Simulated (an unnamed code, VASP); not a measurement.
# Cr in VASP and in the unnamed code

```
Cr
1.0
     4.03771    0.00000    0.00000
    -2.01885    3.49676    0.00000
     0.00000    0.00000    2.16891
Cr
3
Direct
  0.00000 0.00000 0.00000
  0.33333 0.66667 0.50000
  0.66667 0.33333 0.50000
```

Alike in both runs: task single point; functional LDA; k mesh 10 × 10 × 16; occupations fermi-dirac, width 0.1 eV; no spin polarisation.

|  | VASP | unnamed code |
| --- | --- | --- |
| version | VASP 6.6.1 | unnamed code |
| potentials or method | VASP PAW LDA potentials, release 64 (Cr_pv), cutoff 520 eV | plane waves (420 eV) with PAW, scalar-relativistic |
| valence electrons in the cell | 36 | 42 |

|  | VASP | unnamed code | unnamed code less VASP |
| --- | --- | --- | --- |
| pressure (GPa) | 27.9 | 27.3 | -0.59 |
| traceless stress, the component that is largest in VASP (GPa) | 2.56 | 2.18 | -0.380 |

LDA's correlation is that of Perdew and Zunger in VASP and of Perdew and Wang (1992) in the unnamed code. VASP's potentials hold 36 valence electrons a cell and the unnamed code's 42, so a difference there can come from the potentials and not from the codes.

Cost of the runs:

- unnamed code: 2.1 s of wall time on 2 threads of an Arm Neoverse V2.

Each run was timed once on a host shared with other jobs, which can slow it. A run may also have computed things that aren't shown. The unnamed code was a development build. These times show the scale of the cost.
